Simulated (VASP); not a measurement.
Here is a VASP 6.6.1 calculation.

Contents of INCAR:

```
PREC = Accurate
ENCUT = 520
EDIFF = 1E-6
ISMEAR = -1
SIGMA = 0.1
LREAL = False
LASPH = True
NELM = 60
ALGO = Normal
ISIF = 2
LWAVE = False
LCHARG = False
GGA = PS
NBANDS = 17
```

KPOINTS

```
regular mesh
0
Gamma
  17 17 9
```

The input POSCAR:

```
Ni
1.0
    2.5375380778      0.0000000000      0.0000000000
   -1.2687690389      2.1975724384      0.0000000000
    0.0000000000      0.0000000000      4.1722003425
Ni
2
Direct
    0.3333333333      0.6666666667      0.2500000000
    0.6666666667      0.3333333333      0.7500000000
```

Potentials or basis: VASP PAW PBE potentials, release 64 (Ni).

The run is started by

```console
$ cat potpaw_PBE.64/Ni/POTCAR > POTCAR
$ mpirun -np 1 vasp_std > vasp.out
```

(1) Estimate the pressure.

(2) Predict the band gap on the k mesh.

## Answers

(1) -19.4 GPa.

(2) zero (band 10 reaches 8.19 eV, above the bottom of band 11 at 7.76 eV).

Caveat: the PAW data sets were made with another functional, which shifts forces and pressure a little; the run has no spin polarisation.

The PBEsol single point behind this (2 atoms in its input) needed 31 s of wall time on one MPI rank of Intel Xeon Platinum 8488C (Sapphire Rapids). The host was shared, so the time is rough.
